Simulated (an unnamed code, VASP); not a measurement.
## Two plane-wave programs on InSb

```
CELL_PARAMETERS angstrom
4.64532 0.00000 0.00000
-2.32266 4.02297 0.00000
0.00000 0.00000 19.04912
ATOMIC_POSITIONS crystal
In 0.33333 0.66667 0.27689
In 0.66667 0.22222 0.51704
Sb 0.66667 0.33333 0.23623
Sb 0.00000 0.88889 0.47638
```

Alike in both runs: task single point; functional PBE; dispersion D3(BJ); k mesh 6 × 6 × 1; occupations gaussian, width 0.05 eV; no spin polarisation.

|  | VASP | unnamed code |
| --- | --- | --- |
| version | VASP 6.6.1 | unnamed code |
| potentials or method | VASP PAW PBE potentials, release 64 (In_d, Sb), cutoff 400 eV | scalar-relativistic, plane waves, PAW |
| valence electrons in the cell | 36 | 56 |

The unnamed code gave:

```
gap on the k mesh at the Fermi level (eV) : 0.28
least direct gap on the mesh (eV)         : 0.28
rms of the force components (eV/Å)        : 0.063
```

Estimate VASP's values.

gap on the k mesh at the Fermi level (eV): 0.27; least direct gap on the mesh (eV): 0.27; rms of the force components (eV/Å): 0.064.

VASP's potentials hold 36 valence electrons a cell and the unnamed code's 56, so a difference there can come from the potentials and not from the codes.

Neither program's run includes spin-orbit coupling.

Time and hardware:

|  | VASP | unnamed code |
| --- | --- | --- |
| wall time | not given | 25 s |
| run on | 1 core | 1 thread |
| processor | AMD EPYC 9R45 (Zen 5) | Arm Neoverse V2 |
| launch command | `mpirun -np 1 vasp_std > vasp.out` | `dft run input.yaml --threads 1 --pin off --max-ram 3072MiB --backend cpu --events-out ev --progress --plain --runs-dir out` |

Each run was timed once on a shared host, so it is rough. A run may also have computed things that aren't shown. The unnamed code was a development build.
